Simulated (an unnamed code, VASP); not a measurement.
Two plane-wave programs on Mo3W

```xyz
4
Lattice="0.0000 4.1182 4.1182 4.1182 0.0000 4.1182 4.1182 4.1182 0.0000" Properties=species:S:1:pos:R:3 pbc="T T T"
Mo    0.0000    0.0000    0.0000
Mo    2.0591    2.0591    2.0591
Mo    6.1773    6.1773    6.1773
W     4.1182    4.1182    4.1182
```

Alike in both runs: task relaxation of cell and atoms; functional PBE; k mesh 4 × 4 × 4; occupations gaussian, width 0.1 eV; no spin polarisation.

```csv
,VASP,unnamed code
version,VASP 6.6.1,unnamed code
potentials or method,"VASP PAW PBE potentials, release 64 (Mo_sv, W_sv), cutoff 500 eV","scalar-relativistic, plane waves, PAW"
valence electrons in the cell,56,56
```

The unnamed code gave:

| Item | Value |
| --- | --- |
| gap on the k mesh at the Fermi level, each at its own relaxed structure (eV) | 0.29 |
| relaxed volume (Å³/atom) | 15.91 |
| relaxed cell length with the largest relative difference (Å) | 4.482 |

**Question.** Which values does VASP return?

**Answer.** gap on the k mesh at the Fermi level, each at its own relaxed structure (eV): 0.29; relaxed volume (Å³/atom): 15.94; relaxed cell length with the largest relative difference (Å): 4.484.

Spin-orbit coupling is off throughout. Noted on VASP's run: the volume moved by over 15 %.

Cost of the runs:

|  | VASP | unnamed code |
| --- | --- | --- |
| wall time | not given | 37 s |
| run on | 1 core | 1 thread |
| processor | AMD EPYC 9R45 (Zen 5) | Arm Neoverse N1 |
| launch command | `mpirun -np 1 vasp_std > vasp.out` | `dft run input.yaml --threads 1 --pin off --max-ram 2560MiB --backend cpu --events-out ev --progress --plain --runs-dir out` |

Each run was timed once on a shared host, so it is rough. The unnamed code's time covers its whole relaxation, of 9 steps. The unnamed code was a development build. These times show the scale of the cost.
